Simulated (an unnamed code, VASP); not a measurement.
## Al32H6C3O49 in VASP and in the unnamed code

```
Al O C H
1.0
     9.51800    0.00000    0.00000
    -4.75900    8.24283    0.00000
     0.00000    0.00000   23.67151
Al O C H
32 49 3 6
Direct
  0.00000 0.00000 0.19708
  0.33300 0.16701 0.38102
  0.33350 0.16780 0.26981
  0.16587 0.33338 0.41986
  0.99589 0.99834 0.36929
  0.33333 0.16667 0.10561
  0.16667 0.33333 0.17642
  0.16558 0.33264 0.28818
  0.00000 0.50000 0.19708
  0.33668 0.66765 0.38016
  0.33360 0.66518 0.26916
  0.16515 0.83238 0.41144
  0.00127 0.50069 0.36967
  0.33333 0.66667 0.10561
  0.16667 0.83333 0.17642
  0.16775 0.83384 0.28712
  0.50000 0.00000 0.19708
  0.83168 0.16307 0.38028
  0.83183 0.16475 0.26918
  0.66805 0.33603 0.41002
  0.50212 0.99849 0.36887
  0.83333 0.16667 0.10561
  0.66667 0.33333 0.17642
  0.66726 0.33420 0.28700
  0.50000 0.50000 0.19708
  0.83171 0.66942 0.38079
  0.83432 0.66895 0.26946
  0.66715 0.83244 0.43765
  0.49999 0.50257 0.36935
  0.83333 0.66667 0.10561
  0.66667 0.83333 0.17642
  0.66596 0.83277 0.28949
  0.15312 0.00000 0.14101
  0.00000 0.15312 0.14101
  0.34688 0.34688 0.14101
  0.49288 0.17012 0.32685
  0.33145 0.32151 0.32606
  0.17795 0.00846 0.32693
  0.34718 0.00711 0.41724
  0.98968 0.33662 0.41787
  0.16023 0.15280 0.41771
  0.01186 0.33348 0.23368
  0.16556 0.17846 0.23366
  0.31952 0.48539 0.23298
  0.15312 0.50000 0.14101
  0.00000 0.65312 0.14101
  0.34688 0.84688 0.14101
  0.48600 0.66455 0.32467
  0.33170 0.82301 0.32650
  0.17685 0.50897 0.32621
  0.34656 0.50860 0.41828
  0.99100 0.83968 0.41770
  0.16422 0.65375 0.41760
  0.01440 0.83417 0.23307
  0.16671 0.67927 0.23337
  0.32170 0.98807 0.23373
  0.65312 0.00000 0.14101
  0.50000 0.15312 0.14101
  0.84688 0.34688 0.14101
  0.98870 0.16706 0.32608
  0.83006 0.32367 0.32735
  0.67819 0.01324 0.32456
  0.84215 0.00423 0.41677
  0.49184 0.33951 0.41727
  0.66151 0.15417 0.41782
  0.51319 0.33409 0.23347
  0.66647 0.18042 0.23307
  0.82165 0.48828 0.23374
  0.65312 0.50000 0.14101
  0.50000 0.65312 0.14101
  0.84688 0.84688 0.14101
  0.99403 0.67083 0.32693
  0.83412 0.82105 0.32457
  0.67762 0.50822 0.32690
  0.84830 0.51109 0.41716
  0.49675 0.83864 0.41622
  0.66033 0.65656 0.41650
  0.51272 0.83399 0.23340
  0.66556 0.67844 0.23347
  0.82063 0.98621 0.23317
  0.66911 0.83863 0.51772
  0.61527 0.90216 0.55111
  0.64441 0.89441 0.61284
  0.52658 0.98356 0.53204
  0.52729 0.83481 0.63510
  0.71246 0.01870 0.62961
  0.71078 0.82994 0.62047
  0.59888 0.07620 0.49969
  0.42108 0.89831 0.50668
  0.49092 0.03486 0.56679
```

Alike in both runs: task single point; functional PBEsol; k mesh 1 × 1 × 1; occupations gaussian, width 0.03 eV; no spin polarisation.

|  | VASP | unnamed code |
| --- | --- | --- |
| version | VASP 6.6.1 | unnamed code |
| potentials or method | VASP PAW PBE potentials, release 64 (Al, O, C, H) | scalar-relativistic, plane waves, PAW |
| plane-wave cutoff (eV) | 520 | 420 |
| valence electrons in the cell | 408 | 408 |

|  | VASP | unnamed code | unnamed code less VASP |
| --- | --- | --- | --- |
| rms of the force components (eV/Å) | 0.978 | 0.982 | +0.0041 |

VASP's potentials were made for PBE, not for PBEsol.

The k mesh is coarse, so the values compare programs but aren't converged.

Cost of the runs:

|  | VASP | unnamed code |
| --- | --- | --- |
| wall time | not given | 2.4 s |
| run on | 1 core | 4 threads |
| processor | AMD EPYC 7R43 (Zen 3) | AMD EPYC 7R13 (Zen 3) |
| GPUs | none | 1 NVIDIA H100 GPU |
| launch command | `mpirun -np 1 vasp_gam > vasp.out` | not recorded |

Each run was timed once on a host shared with other jobs, which can slow it. A time includes anything else that the run computed. The unnamed code was a development build. These times show the scale of the cost.
